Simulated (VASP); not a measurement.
# TmSb2Cl2 (P4/mmm) in VASP: notebook, part 2 of 2

VASP 6.6.1. The steps go on from the part before.

## Step 3: Single point, PBE

The input, INCAR:

```
PREC = Accurate
ENCUT = 500
EDIFF = 1E-6
ISMEAR = 0
SIGMA = 0.1
LREAL = F
LASPH = T
NELM = 200
ALGO = Normal
ISIF = 2
LWAVE = F
LCHARG = F
GGA = PE
NBANDS = 24
GGA_COMPAT = F
LMAXMIX = 6
```

The input, KPOINTS:

```
Automatic mesh
0
Gamma
  4 4 4
```

The input, POSCAR:

```
TmSb2Cl2
1.0
    4.9483664998      0.0000000000      0.0000000000
    0.0000000000      4.9483664998      0.0000000000
    0.0000000000      0.0000000000      5.8557662480
Tm Sb Cl
1 2 2
Direct
    0.0000000000      0.0000000000      0.0000000000
    0.0000000000      0.5000000000      0.5000000000
    0.5000000000      0.0000000000      0.5000000000
    0.5000000000      0.5000000000      0.2361941618
    0.5000000000      0.5000000000      0.7638058382
```

Potentials or basis: VASP PAW PBE potentials, release 64 (Tm_3, Sb, Cl), 4f in core.

Command:

```bash
> cat potpaw_PBE.64/Tm_3/POTCAR potpaw_PBE.64/Sb/POTCAR potpaw_PBE.64/Cl/POTCAR > POTCAR
> mpirun -np 1 vasp_std > vasp.out
```

OUTCAR:

```text
PREC = Accurate
   ENCUT = 500
   EDIFF = 1E-6
   ISMEAR = 0
   LREAL = F
   LASPH = T
   NELM = 200
   ISIF = 2
   GGA = PE

 ion  position               nearest neighbor table
   1  0.000  0.000  0.000-
   2  0.000  0.500  0.500-   4 2.92   5 2.92   4 2.92   5 2.92   3 3.50   3 3.50   3 3.50   3 3.50

   3  0.500  0.000  0.500-   4 2.92   5 2.92   4 2.92   5 2.92   2 3.50   2 3.50   2 3.50   2 3.50

   4  0.500  0.500  0.236-   2 2.92   3 2.92   3 2.92   2 2.92
   5  0.500  0.500  0.764-   2 2.92   3 2.92   3 2.92   2 2.92

  LATTYP: Found a simple tetragonal cell.
 ALAT       =     4.9483664998
 C/A-ratio  =     1.1833735937

  Lattice vectors:

 A1 = (   4.9483664998,   0.0000000000,   0.0000000000)
 A2 = (   0.0000000000,   4.9483664998,   0.0000000000)
 A3 = (   0.0000000000,   0.0000000000,   5.8557662480)

Analysis of symmetry for initial positions (statically):
=====================================================================
 Subroutine PRICEL returns:
 Original cell was already a primitive cell.

 Routine SETGRP: Setting up the symmetry group for a
 simple tetragonal supercell.

 Subroutine GETGRP returns: Found 16 space group operations
 (whereof 16 operations were pure point group operations)
 out of a pool of 16 trial point group operations.

The static configuration has the point symmetry D_4h.

Analysis of symmetry for dynamics (positions and initial velocities):
=====================================================================
 Subroutine PRICEL returns:
 Original cell was already a primitive cell.

 Routine SETGRP: Setting up the symmetry group for a
 simple tetragonal supercell.

 Subroutine GETGRP returns: Found 16 space group operations
 (whereof 16 operations were pure point group operations)
 out of a pool of 16 trial point group operations.

The dynamic configuration has the point symmetry D_4h.
[... 115 lines left out ...]
   IALGO  =     38    algorithm
   IMIX   =      4    mixing-type and parameters
     AMIX     =   0.40;   BMIX     =  1.00
     AMIX_MAG =   1.60;   BMIX_MAG =  1.00
  volume/ion in A,a.u.               =      28.68       193.52
  Fermi-wavevector in a.u.,A,eV,Ry     =   1.003253  1.895873 13.694481  1.006516
  Thomas-Fermi vector in A             =   2.135793
   LORBIT       =      0    0 simple, 1 ext, 2 COOP (PROOUT), +10 PAW based schemes
   GGA     = PE    functional components
   LHFCALC =     F    Hartree Fock is set to
   AEXX    =    0.0000 exact exchange contribution
   IVDW    =     0    specifies the selected vdW correction
   LEPSILON=     F    determine dielectric tensor
   LRPA    =     F    only Hartree local field effects (RPA)
 non-spin polarized calculation
 Gauss-broadening in eV      SIGMA  =   0.10
  energy-cutoff  :      500.00
  volume of cell :      143.39
 maximum number of plane-waves:      3688
   NGX = 19   NGY = 19   NGZ = 21

 number of electron      33.0000004 magnetization

 Free energy of the ion-electron system (eV)
  ---------------------------------------------------
  ext. energy  EPLUGINS =         0.00000000
  ---------------------------------------------------
  free energy    TOTEN  =       -15.73018495 eV

  energy without entropy =      -15.70955624  energy(sigma->0) =      -15.71987060

 E-fermi :   5.2003     XC(G=0):  -9.2830

 val. band max:        5.1959832118   @ k =   0.2500   0.2500   0.0000
 cond. band min:       5.2184109371   @ k =   0.2500   0.2500   0.2500
 fundamental gap:      0.0224277253
 Fermi energy:         5.2002930125

 k-point     1 :       0.0000    0.0000    0.0000
  band No.  band energies     occupation
      1     -22.5424      2.00000
      2     -22.5424      2.00000
      3     -22.4731      2.00000
      4     -11.7982      2.00000
      5     -10.5723      2.00000
      6      -4.9896      2.00000
[... 475 lines left out ...]
     23       7.0279      0.00000
     24       7.2274      0.00000

------------------------ aborting loop because EDIFF is reached ----------------------------------------

  FORCE on cell =-STRESS in cart. coord.  units (eV):
  Direction    XX          YY          ZZ          XY          YZ          ZX
  --------------------------------------------------------------------------------------
  -------------------------------------------------------------------------------------
  Total       -0.1507835     -0.1507835     -0.3423292      0.0000000     -0.0000000      0.0000000
  in kB       -1.6848330     -1.6848330     -3.8251375      0.0000000     -0.0000000      0.0000000
  external PRESSURE =      -2.3982679 kB  Pullay stress =       0.0000000 kB

 VOLUME and BASIS-vectors are now :
 -----------------------------------------------------------------------------
  energy-cutoff  :      500.00
  volume of cell :      143.39
      direct lattice vectors                 reciprocal lattice vectors
     4.948366500  0.000000000  0.000000000     0.202086891  0.000000000  0.000000000
     0.000000000  4.948366500  0.000000000     0.000000000  0.202086891  0.000000000
     0.000000000  0.000000000  5.855766248     0.000000000  0.000000000  0.170771844

 POSITION                                       TOTAL-FORCE (eV/Angst)
 -----------------------------------------------------------------------------------
      0.00000      0.00000      0.00000         0.000000      0.000000      0.000000
      0.00000      2.47418      2.92788         0.000000      0.000000      0.000000
      2.47418      0.00000      2.92788         0.000000      0.000000      0.000000
      2.47418      2.47418      1.38310         0.000000      0.000000      0.027401
      2.47418      2.47418      4.47267         0.000000     -0.000000     -0.027401
 -----------------------------------------------------------------------------------
    total drift:                                0.000000      0.000000      0.000000

  FREE ENERGIE OF THE ION-ELECTRON SYSTEM (eV)
  ---------------------------------------------------
  free  energy   TOTEN  =       -15.7301849524 eV

  energy  without entropy=      -15.7095562433  energy(sigma->0) =      -15.71987060
```

OSZICAR:

```text
N       E                     dE             d eps       ncg     rms          rms(c)
DAV:   1     0.242402884115E+03    0.24240E+03   -0.12142E+04   880   0.112E+03
DAV:   2     0.178438810809E+02   -0.22456E+03   -0.21229E+03  1136   0.308E+02
DAV:   3    -0.147805898189E+02   -0.32624E+02   -0.30914E+02  1208   0.871E+01
DAV:   4    -0.165710129343E+02   -0.17904E+01   -0.17575E+01  1200   0.244E+01
DAV:   5    -0.166519624754E+02   -0.80950E-01   -0.80799E-01  1160   0.498E+00    0.143E+01
DAV:   6    -0.157802915269E+02    0.87167E+00   -0.17435E+00  1304   0.597E+00    0.831E+00
DAV:   7    -0.157377925714E+02    0.42499E-01   -0.39952E-01  1296   0.296E+00    0.257E+00
DAV:   8    -0.157319926122E+02    0.58000E-02   -0.67907E-02  1216   0.130E+00    0.620E-01
DAV:   9    -0.157306465008E+02    0.13461E-02   -0.18335E-02  1320   0.676E-01    0.168E-01
DAV:  10    -0.157301273612E+02    0.51914E-03   -0.19436E-03  1312   0.221E-01    0.917E-02
DAV:  11    -0.157301790740E+02   -0.51713E-04   -0.19724E-04  1104   0.759E-02    0.229E-02
DAV:  12    -0.157301845593E+02   -0.54854E-05   -0.11529E-05  1304   0.200E-02    0.790E-03
DAV:  13    -0.157301849524E+02   -0.39302E-06   -0.15114E-06   840   0.772E-03
   1 F= -.15730185E+02 E0= -.15719871E+02  d E =-.206287E-01
```

It took 46 s on 1 thread of Intel Xeon Platinum 8488C (Sapphire Rapids), shared host; peak memory 0.27 GiB.

What came out:

| Quantity | Value |
| --- | --- |
| Free energy | -15.7302 eV |
| Pressure | -0.2 GPa |
| Largest force | 0.027 eV/Å |
| Band gap on the k mesh | zero (an odd number of electrons rules out a gap without spin polarisation) |

Forces on the atoms (eV/Å):
```
Tm   0.000  0.000  0.000
Sb   0.000  0.000  0.000
Sb   0.000  0.000  0.000
Cl   0.000  0.000  0.027
Cl   0.000  0.000 -0.027
```

Levels at points of the mesh, in eV from the Fermi level:
| k point | band 13 | band 14 | band 15 | band 16 | band 17 | band 18 | band 19 | band 20 | band 21 | band 22 |
| --- | --- | --- | --- | --- | --- | --- | --- | --- | --- | --- |
| (0.00, 0.00, 0.00) | -2.51 | -1.36 | -1.00 | -1.00 | -0.40 | -0.37 | 0.46 | 0.93 | 1.30 | 1.33 |
| (0.50, 0.00, 0.00) | -2.18 | -1.90 | -1.44 | -1.43 | -0.01 | 0.51 | 0.73 | 0.74 | 0.94 | 1.85 |
| (0.50, 0.50, 0.00) | -3.68 | -1.90 | -0.47 | 0.27 | 0.27 | 1.17 | 1.54 | 1.95 | 1.97 | 2.28 |
| (0.00, 0.00, 0.50) | -3.67 | -3.41 | -1.63 | -0.95 | -0.95 | 1.08 | 1.38 | 1.51 | 1.51 | 2.39 |
| (0.50, 0.00, 0.50) | -3.05 | -1.77 | -1.64 | -1.24 | -0.60 | 0.80 | 0.85 | 1.40 | 1.47 | 1.78 |
| (0.50, 0.50, 0.50) | -3.00 | -3.00 | -0.88 | 0.69 | 0.71 | 0.71 | 1.28 | 1.40 | 1.40 | 1.68 |

Caveat: spin-orbit coupling is left out, which moves the levels of the heavy elements; the 4f electrons are frozen in the core, so they carry no moment and show no levels; an odd number of electrons without spin polarisation forces a metal; a magnetic or distorted state may lie lower; the run has no spin polarisation. With open d or f shells a metallic result of PBE can be an artefact of self-interaction; +U or a hybrid may open a gap.

The gap in the log of VASP goes by the Fermi energy; the results here count the filled bands.